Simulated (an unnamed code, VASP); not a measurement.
**Two plane-wave programs on Cu3N**

```
Cu N
1.0
     3.78937    0.00000    0.00000
     0.00000    3.78937    0.00000
     0.00000    0.00000    3.78937
Cu N
3 1
Cartesian
  1.8947 0.0000 0.0000
  0.0000 1.8947 0.0000
  0.0000 0.0000 1.8947
  0.0000 0.0000 0.0000
```

Alike in both runs: task single point; functional PBE; dispersion D4; k mesh 4 × 4 × 4; occupations fermi-dirac, width 0.02 eV; no spin polarisation.

```csv
,VASP,unnamed code
version,VASP 6.6.1,unnamed code
potentials or method,"VASP PAW PBE potentials, release 64 (Cu, N)",plane waves
plane-wave cutoff (eV),600,420
valence electrons in the cell,38,62
```

VASP gave:

- pressure (GPa): 1.1

Task: Estimate the unnamed code's values.

Result: Pressure (GPa): 0.2.

VASP's potentials hold 38 valence electrons a cell and the unnamed code's 62, so a difference there can come from the potentials and not from the codes.

How long it took:

|  | VASP | unnamed code |
| --- | --- | --- |
| wall time | not given | 0.78 s |
| run on | 1 core | 4 threads |
| processor | Intel Xeon 8259CL | Arm Neoverse V1 |
| launch command | `mpirun -np 1 vasp_std > vasp.out` | `dft run input.yaml --threads 4 --pin off --max-ram 3686MiB --backend cpu --events-out ev --progress --plain --runs-dir out` |

Each run was timed once on a shared host, so it is rough. A time includes anything else that the run computed. The unnamed code was a development build.
